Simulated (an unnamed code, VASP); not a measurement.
# BAs: VASP beside the unnamed code

POSCAR

```
BAs
1.0
    0.0000000000      2.3885000000      2.3885000000
    2.3885000000      0.0000000000      2.3885000000
    2.3885000000      2.3885000000      0.0000000000
B As
1 1
Direct
    0.0362581287      0.0362581287      0.0362581287
    0.7500000000      0.7500000000      0.7500000000
```

File INCAR.step1:

```
ALGO = Normal
EDIFF = 1E-5
ENCUT = 550
GGA = PE
GGA_COMPAT = False
ISMEAR = 0
LASPH = True
LCHARG = False
LREAL = False
LWAVE = True
NBANDS = 11
NELM = 120
PREC = Accurate
SIGMA = 0.05
```

Contents of INCAR.step2:

```
ALGO = Normal
EDIFF = 1E-6
ENCUT = 550
GGA_COMPAT = False
ISIF = 2
ISMEAR = 0
ISTART = 1
LASPH = True
LCHARG = False
LMIXTAU = True
LREAL = False
LWAVE = False
METAGGA = R2SCAN
NBANDS = 11
NELM = 120
PREC = Accurate
SIGMA = 0.05
```

File KPOINTS:

```
k-points
0
Gamma
  10 10 10
```

Input for the unnamed code:

```yaml
crystal:
  lattice:
    - [0.0, 2.3885, 2.3885]
    - [2.3885, 0.0, 2.3885]
    - [2.3885, 2.3885, 0.0]
  atoms:
    - { symbol: B, position: [0.0362581287, 0.0362581287, 0.0362581287] }
    - { symbol: As, position: [0.75, 0.75, 0.75] }
basis:
  ecutwfc: 500
kpoints:
  mp_grid: { grid: [10, 10, 10] }
hamiltonian:
  xc: r2scan
scf:
  occupations: { method: gaussian, width: 0.05 }
output:
  forces: true
  stress: true
  eigenvalues: true
  write_density: true
  write_potential: true
  elf: true
  volumetric_format: npy
```

Change from the starting cell: all B atoms moved +0.300 Å, as atom 1 along Cartesian [1 1 1].

Alike in both runs: task single point; functional r2SCAN; k mesh 10 × 10 × 10; occupations gaussian, width 0.05 eV; no spin polarisation.

|  | VASP | unnamed code |
| --- | --- | --- |
| version | VASP 6.6.1 | unnamed code |
| potentials or method | VASP PAW PBE potentials, release 64 (B, As), cutoff 550 eV | scalar-relativistic, plane waves, PAW |
| valence electrons in the cell | 8 | 18 |

The unnamed code gave:

| Property | Result |
| --- | --- |
| gap on the k mesh at the Fermi level (eV) | none |
| pressure (GPa) | 4.2 |
| traceless stress, the component that is largest in VASP (GPa) | -3.02 |
| rms of the force components (eV/Å) | 1.517 |

Problem. Which values does VASP return?

Solution. gap on the k mesh at the Fermi level (eV): none; pressure (GPa): 4.5; traceless stress, the component that is largest in VASP (GPa): -3.13; rms of the force components (eV/Å): 1.523.

VASP's potentials were made for PBE, not for r2SCAN. Atom by atom the forces differ by 0.006 eV/Å (rms over components). A gap of «none» marks a metal or a gap that the smearing closes. VASP's potentials hold 8 valence electrons a cell and the unnamed code's 18, so a difference there can come from the potentials and not from the codes.

Cost of the runs:

|  | VASP | unnamed code |
| --- | --- | --- |
| wall time | not given | 7.8 s |
| run on | 1 core | 1 thread |
| processor | Intel Xeon Platinum 8375C (Ice Lake) | Intel Xeon Platinum 8488C (Sapphire Rapids) |
| launch command | `mpirun -np 1 vasp_std > vasp.out` | `dft run input.yaml --threads 1 --pin off --max-ram 2560MiB --backend cpu --events-out ev --progress --plain --runs-dir out` |

Each time is that of a single run on a host shared with other jobs, which can slow it. A run may also have computed things that aren't shown. The unnamed code was a development build. These times show the scale of the cost.
